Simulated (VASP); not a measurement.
# TaS2 in VASP: further runs

TaS2 is run at these levels: PBE+D3(BJ); tasks: single point.

All numbers are computed with VASP 6.6.1; they aren't measurements. Logs are shortened: lines on timing, memory, paths and dates and some standing lists are left out, and cuts for length are marked.

**1. The cell of the first run**

The cell holds a slab with vacuum, 6 atoms: a = 3.344 Å, b = 3.344 Å, c = 23.670 Å, α = 90.00°, β = 90.00°, γ = 120.00°.

**2. Single point, PBE+D3(BJ) (layers slid over each other)**

INCAR

```
SYSTEM = TaS2
  ALGO = Normal
  DIPOL = 0.5 0.5 0.394
  EDIFF = 1E-6
  ENCUT = 400
  GGA = PE
  GGA_COMPAT = .False.
  IDIPOL = 3
  ISIF = 2
  ISMEAR = 0
  IVDW = 12
  LASPH = .True.
  LCHARG = .False.
  LDIPOL = .True.
  LREAL = .False.
  LWAVE = .False.
  NBANDS = 32
  NELM = 120
  NELMDL = -8
  PREC = Accurate
  SIGMA = 0.1
```

KPOINTS

```
k-points
0
Gamma
  12 12 1
  0 0 0
```

POSCAR

```
TaS2
1.0
    3.3435339237      0.0000000000      0.0000000000
   -1.6717669619      2.8955853164      0.0000000000
    0.0000000000      0.0000000000     23.6702361997
S Ta
4 2
Direct
    0.6666666667      0.3333333333      0.1901121713
    0.3333333333      0.6666666667      0.3204496160
    1.1111111111     -0.1111111111      0.4666247521
    0.7777777778      0.2222222222      0.5969621968
    0.0000000000      0.0000000000      0.2552808936
    0.4444444444     -0.4444444444      0.5317934745
```

Potentials or basis: VASP PAW PBE potentials, release 64 (S, Ta_pv).

The run is started by

```sh
cat potpaw_PBE.64/S/POTCAR potpaw_PBE.64/Ta_pv/POTCAR > POTCAR
mpirun -np 1 vasp_std > vasp.out
```

OUTCAR:

```text
SYSTEM = TaS2
   EDIFF = 1E-6
   ENCUT = 400
   GGA = PE
   ISIF = 2
   ISMEAR = 0
   IVDW = 12
   LASPH = .True.
   LREAL = .False.
   NELM = 120
   NELMDL = -8
   PREC = Accurate
 IVDW          = 12

 ion  position               nearest neighbor table
   1  0.667  0.333  0.190-   5 2.47   5 2.47   5 2.47
   2  0.333  0.667  0.320-   5 2.47   5 2.47   5 2.47
   3  0.111  0.889  0.467-   6 2.47   6 2.47   6 2.47
   4  0.778  0.222  0.597-   6 2.47   6 2.47   6 2.47
   5  0.000  0.000  0.255-   1 2.47   1 2.47   1 2.47   2 2.47   2 2.47   2 2.47
   6  0.444  0.556  0.532-   4 2.47   4 2.47   4 2.47   3 2.47   3 2.47   3 2.47

  LATTYP: Found a hexagonal cell.
 ALAT       =     3.3435339237
 C/A-ratio  =     7.0794066218

  Lattice vectors:

 A1 = (   3.3435339237,   0.0000000000,   0.0000000000)
 A2 = (  -1.6717669619,   2.8955853164,   0.0000000000)
 A3 = (   0.0000000000,   0.0000000000,  23.6702361997)

Analysis of symmetry for initial positions (statically):
=====================================================================
 Subroutine PRICEL returns:
 Original cell was already a primitive cell.

 Routine SETGRP: Setting up the symmetry group for a
 hexagonal supercell.

 Subroutine GETGRP returns: Found  4 space group operations
 (whereof  2 operations were pure point group operations)
 out of a pool of 24 trial point group operations.

The static configuration has the point symmetry C_1h.
 The point group associated with its full space group is C_2h.

Analysis of symmetry for dynamics (positions and initial velocities):
=====================================================================
 Subroutine PRICEL returns:
 Original cell was already a primitive cell.

 Routine SETGRP: Setting up the symmetry group for a
 hexagonal supercell.

 Subroutine GETGRP returns: Found  4 space group operations
 (whereof  2 operations were pure point group operations)
 out of a pool of 24 trial point group operations.

The dynamic configuration has the point symmetry C_1h.
 The point group associated with its full space group is C_2h.

 Subroutine INISYM returns: Found  4 space group operations
 (whereof  2 operations are pure point group operations),
 and found     1 'primitive' translations

----------------------------------------------------------------------------------------

                                     Primitive cell

  volume of cell :     229.1631

  direct lattice vectors                    reciprocal lattice vectors
     3.343533924  0.000000000  0.000000000     0.299084748  0.172676660  0.000000000
    -1.671766962  2.895585316  0.000000000     0.000000000  0.345353319  0.000000000
     0.000000000  0.000000000 23.670236200     0.000000000  0.000000000  0.042247149

  length of vectors
     3.343533924  3.343533924 23.670236200     0.345353319  0.345353319  0.042247149

  position of ions in fractional coordinates (direct lattice)
     0.666666667  0.333333333  0.190112171
     0.333333333  0.666666667  0.320449616
     0.111111111  0.888888889  0.466624752
     0.777777778  0.222222222  0.596962197
     0.000000000  0.000000000  0.255280894
     0.444444444  0.555555556  0.531793474

  ion indices of the primitive-cell ions
   primitive index   ion index
                 1           1
                 2           2
                 3           3
                 4           4
                 5           5
                 6           6

----------------------------------------------------------------------------------------

 KPOINTS: k-points

Automatic generation of k-mesh.
 Grid dimensions read from file:
 generate k-points for:   12   12    1

 Generating k-lattice:

  Cartesian coordinates                     Fractional coordinates (reciprocal lattice)
     0.024923729  0.014389722  0.000000000     0.083333333  0.000000000  0.000000000
     0.000000000  0.028779443  0.000000000     0.000000000  0.083333333  0.000000000
     0.000000000  0.000000000  0.042247149     0.000000000  0.000000000  1.000000000

  Length of vectors
     0.028779443  0.028779443  0.042247149

  Shift w.r.t. Gamma in fractional coordinates (k-lattice)
     0.000000000  0.000000000  0.000000000

 Subroutine IBZKPT returns following result:
 ===========================================

 Found     43 irreducible k-points:

 Following reciprocal coordinates:
            Coordinates               Weight
  0.000000  0.000000  0.000000      1.000000
  0.083333  0.000000  0.000000      4.000000
 -0.083333  0.083333  0.000000      2.000000
  0.166667  0.000000  0.000000      4.000000
 -0.166667  0.166667  0.000000      2.000000
  0.250000  0.000000  0.000000      4.000000
[... 16 lines left out ...]
 -0.083333  0.416667  0.000000      4.000000
 -0.416667  0.333333  0.000000      4.000000
 [... further k-points ...]
   k-points           NKPTS =     43   k-points in BZ     NKDIM =     43   number of bands    NBANDS=     32
   number of dos      NEDOS =    301   number of ions     NIONS =      6
   total plane-waves  NPLWV =  92160
   dimension x,y,z NGX =    24 NGY =   24 NGZ =  160
   dimension x,y,z NGXF=    48 NGYF=   48 NGZF=  320
   ions per type =               4   2
   NGX,Y,Z   is equivalent  to a cutoff of  11.93, 11.93, 11.24 a.u.
   NGXF,Y,Z  is equivalent  to a cutoff of  23.87, 23.87, 22.47 a.u.
 SYSTEM =  TaS2
   PREC   = accura    normal or accurate (medium, high low for compatibility)
   ISTART =      0    job   : 0-new  1-cont  2-samecut
   ICHARG =      2    charge: 1-file 2-atom 10-const
   ISPIN  =      1    spin polarized calculation?
   LNONCOLLINEAR =      F non collinear calculations
   LSORBIT =      F    spin-orbit coupling
   LASPH  =      T    aspherical Exc in radial PAW
   ENCUT  =  400.0 eV  29.40 Ry    5.42 a.u.   5.45  5.45 38.60*2*pi/ulx,y,z
   NELM   =    120;   NELMIN=  2; NELMDL= -8     # of ELM steps
   EDIFF  = 0.1E-05   stopping-criterion for ELM
   LREAL  =      F    real-space projection
   EDIFFG = 0.1E-04   stopping-criterion for IOM
   NSW    =      0    number of steps for IOM
   IBRION =     -1    ionic relax: 0-MD 1-quasi-New 2-CG
   NFREE  =      0    steps in history (QN), initial steepest desc. (CG)
   ISIF   =      2    stress and relaxation
   ISYM   =      2    0-nonsym 1-usesym 2-fastsym
   POTIM  = 0.5000    time-step for ionic-motion
   TEBEG  =    0.0;   TEEND  =   0.0 temperature during run
   PSTRESS=    0.0 pullay stress
   NELECT =      46.0000    total number of electrons
   NUPDOWN=      -1.0000    fix difference up-down
   EMIN   =  10.00;   EMAX   =-10.00  energy-range for DOS
   EFERMI =   0.00;   METHOD = LEGACY
   ISMEAR =     0;   SIGMA  =   0.10  broadening in eV -4-tet -1-fermi 0-gaus
   EFERMI_NEDOS =   21; number of points for ismear=-14 and -15
   IALGO  =     38    algorithm
   IMIX   =      4    mixing-type and parameters
     AMIX     =   0.40;   BMIX     =  1.00
     AMIX_MAG =   1.60;   BMIX_MAG =  1.00
  volume/ion in A,a.u.               =      38.19       257.74
  Fermi-wavevector in a.u.,A,eV,Ry     =   0.958545  1.811388 12.501151  0.918809
  Thomas-Fermi vector in A             =   2.087662
   LORBIT       =      0    0 simple, 1 ext, 2 COOP (PROOUT), +10 PAW based schemes
   GGA     = PE    functional components
   LHFCALC =     F    Hartree Fock is set to
   AEXX    =    0.0000 exact exchange contribution
   IVDW    =    12    specifies the selected vdW correction
   LEPSILON=     F    determine dielectric tensor
   LRPA    =     F    only Hartree local field effects (RPA)
 non-spin polarized calculation
 Gauss-broadening in eV      SIGMA  =   0.10
  energy-cutoff  :      400.00
  volume of cell :      229.16
 maximum number of plane-waves:      4245
 NGX is ok and might be reduce to    24
   NGX = 11   NGY = 11   NGZ = 77

 dipolmoment           0.000000      0.000000     -0.000004 electrons x Angstroem

 number of electron      45.9999997 magnetization

 dipolmoment           0.000000      0.000000      0.000000 electrons x Angstroem

 Free energy of the ion-electron system (eV)
  ---------------------------------------------------
  ext. energy  EPLUGINS =         0.00000000
  ---------------------------------------------------
  free energy    TOTEN  =       -46.29975834 eV

  energy without entropy =      -46.28391799  energy(sigma->0) =      -46.29183817

 E-fermi :   0.3087     XC(G=0):  -5.8024

 val. band max:        0.2709955565   @ k =   0.4167   0.4167   0.0000
 cond. band min:       0.3383040359   @ k =   0.4167   0.1667   0.0000
 fundamental gap:      0.0673084793
 Fermi energy:         0.3087244694

 k-point     1 :       0.0000    0.0000    0.0000
  band No.  band energies     occupation
      1     -35.0260      2.00000
      2     -35.0259      2.00000
      3     -35.0073      2.00000
      4     -35.0073      2.00000
      5     -35.0048      2.00000
      6     -35.0048      2.00000
[... 24 lines left out ...]
     31       4.3048      0.00000
     32       4.3090      0.00000

 k-point     2 :       0.0833    0.0000    0.0000
  band No.  band energies     occupation
      1     -35.0257      2.00000
      2     -35.0257      2.00000
      3     -35.0220      2.00000
      4     -35.0219      2.00000
      5     -35.0112      2.00000
      6     -35.0112      2.00000
[... 24 lines left out ...]
     31       4.2407      0.00000
     32       4.2715      0.00000
[... 733 lines left out ...]
     31       5.2214      0.00000
     32       5.4298      0.00000

 k-point    24 :      -0.4167    0.3333    0.0000
  band No.  band energies     occupation
      1     -35.2519      2.00000
      2     -35.2519      2.00000
      3     -35.0737      2.00000
      4     -35.0736      2.00000
      5     -34.9766      2.00000
      6     -34.9766      2.00000
[... 24 lines left out ...]
     31       5.1428      0.00000
     32       5.5248      0.00000

 [... further k-points ...]

------------------------ aborting loop because EDIFF is reached ----------------------------------------

 vacuum level on the upper side and lower side of the slab       (xc-potential included)        -0.164        -0.163

 Edisp (eV)   -1.95430

 E8    (eV) :    -0.8617

  FORCE on cell =-STRESS in cart. coord.  units (eV):
  Direction    XX          YY          ZZ          XY          YZ          ZX
  --------------------------------------------------------------------------------------
  -------------------------------------------------------------------------------------
  Total      -0.30456    -0.27672    -0.76449     0.02412     0.05351    -0.09269
  in kB      -2.12934    -1.93464    -5.34491     0.16862     0.37414    -0.64804
  external pressure =       -3.14 kB  Pullay stress =        0.00 kB

 VOLUME and BASIS-vectors are now :
 -----------------------------------------------------------------------------
  energy-cutoff  :      400.00
  volume of cell :      229.16
      direct lattice vectors                 reciprocal lattice vectors
     3.343533924  0.000000000  0.000000000     0.299084748  0.172676660  0.000000000
    -1.671766962  2.895585316  0.000000000     0.000000000  0.345353319  0.000000000
     0.000000000  0.000000000 23.670236200     0.000000000  0.000000000  0.042247149

 POSITION                                       TOTAL-FORCE (eV/Angst)
 -----------------------------------------------------------------------------------
      1.67177      0.96520      4.50000         0.007860     -0.004538      0.000296
     -0.00000      1.93039      7.58512         0.003384     -0.001954      0.048299
     -1.11451      2.57385     11.04512        -0.003384      0.001954     -0.048299
      2.22902      0.64346     14.13024        -0.007860      0.004538     -0.000296
      0.00000      0.00000      6.04256         0.000988     -0.000570      0.079481
      0.55726      1.60866     12.58768        -0.000988      0.000570     -0.079481
 -----------------------------------------------------------------------------------
    total drift:                               -0.000001      0.000000     -0.000022

  FREE ENERGIE OF THE ION-ELECTRON SYSTEM (eV)
  ---------------------------------------------------
  free  energy   TOTEN  =       -48.2540584333 eV

  energy  without entropy=      -48.2382180820  energy(sigma->0) =      -48.24613826

 vacuum level on the upper side and lower side of the slab         5.231         5.231
```

Run time: 12 min. Hardware: 1 thread of Intel Xeon 8259CL, shared host; peak memory 0.39 GiB.

What came out:

* Free energy: -48.2541 eV
* Largest force: 0.079 eV/Å
* Band gap on the k mesh: zero (bands 23 and 24 overlap by 2.63 eV)
* Dispersion energy per atom: -0.326 eV

Forces on the atoms (eV/Å):
```
S    0.008 -0.005  0.000
S    0.003 -0.002  0.048
S   -0.003  0.002 -0.048
S   -0.008  0.005  0.000
Ta   0.001 -0.001  0.079
Ta  -0.001  0.001 -0.079
```

Levels at points of the mesh, in eV from the Fermi level:
```tsv
k point	band 20	band 21	band 22	band 23	band 24	band 25	band 26	band 27
(0.00, 0.00, 0.00)	-0.72	-0.71	-0.70	0.13	0.13	0.14	0.14	0.18
(0.50, 0.00, 0.00)	-2.80	-1.95	-1.93	-1.18	-1.16	2.55	2.55	3.11
(0.50, 0.50, 0.00)	-2.74	-1.96	-1.92	-1.26	-1.07	2.55	2.55	3.12
```

Caveat: the cell differs from its parent crystal (layers slid over each other); spin-orbit coupling is left out, which moves the levels of the heavy elements.

**3. Single point, PBE+D3(BJ) (layers slid over each other)**

INCAR

```
PREC = Accurate
ENCUT = 400
EDIFF = 1E-6
ISMEAR = 0
SIGMA = 0.1
LREAL = F
LASPH = T
NELM = 120
ALGO = Normal
ISIF = 2
LWAVE = F
LCHARG = F
LDIPOL = T
IDIPOL = 3
DIPOL = 0.5 0.5 0.408
GGA = PE
IVDW = 12
NBANDS = 32
GGA_COMPAT = F
NELMDL = -8
```

KPOINTS

```
regular mesh
0
Gamma
  12 12 1
```

POSCAR

```
TaS2
1.0
    3.3435339237      0.0000000000      0.0000000000
   -1.6717669619      2.8955853164      0.0000000000
    0.0000000000      0.0000000000     23.6702361997
S Ta
4 2
Direct
    0.6666666667      0.3333333333      0.1901121713
    0.3333333333      0.6666666667      0.3204496160
    1.1111111111     -0.1111111111      0.4953528136
    0.7777777778      0.2222222222      0.6256902582
    0.0000000000      0.0000000000      0.2552808936
    0.4444444444     -0.4444444444      0.5605215359
```

Potentials or basis: VASP PAW PBE potentials, release 64 (S, Ta_pv).

The run is started by

```sh
cat potpaw_PBE.64/S/POTCAR potpaw_PBE.64/Ta_pv/POTCAR > POTCAR
mpirun -np 1 vasp_std > vasp.out
```

Wall time 11 min (1 thread of Intel Xeon 8259CL, shared host); peak memory 0.39 GiB.

It converged, with:

```
Free energy                : -48.1690 eV
Largest force              : 0.052 eV/Å
Band gap on the k mesh     : zero (bands 23 and 24 overlap by 2.64 eV)
Dispersion energy per atom : -0.311 eV
```

Forces in eV/Å, atoms in the order of the input:
```
S    0.001 -0.001  0.012
S   -0.001  0.000  0.052
S    0.001  0.000 -0.052
S   -0.001  0.001 -0.012
Ta   0.000  0.000  0.044
Ta   0.000  0.000 -0.044
```

Levels at points of the mesh, in eV from the Fermi level:
| k point | band 20 | band 21 | band 22 | band 23 | band 24 | band 25 | band 26 | band 27 |
| --- | --- | --- | --- | --- | --- | --- | --- | --- |
| (0.00, 0.00, 0.00) | -0.72 | -0.72 | -0.72 | 0.13 | 0.13 | 0.13 | 0.13 | 0.21 |
| (0.50, 0.00, 0.00) | -2.85 | -1.94 | -1.94 | -1.17 | -1.17 | 2.54 | 2.54 | 3.11 |
| (0.50, 0.50, 0.00) | -2.83 | -1.95 | -1.94 | -1.21 | -1.14 | 2.54 | 2.54 | 3.12 |

Caveat: the cell differs from its parent crystal (layers slid over each other); spin-orbit coupling is left out, which moves the levels of the heavy elements.

(Continued in part 2 of 3.)

The gap in the log of VASP goes by the Fermi energy; the results here count the filled bands.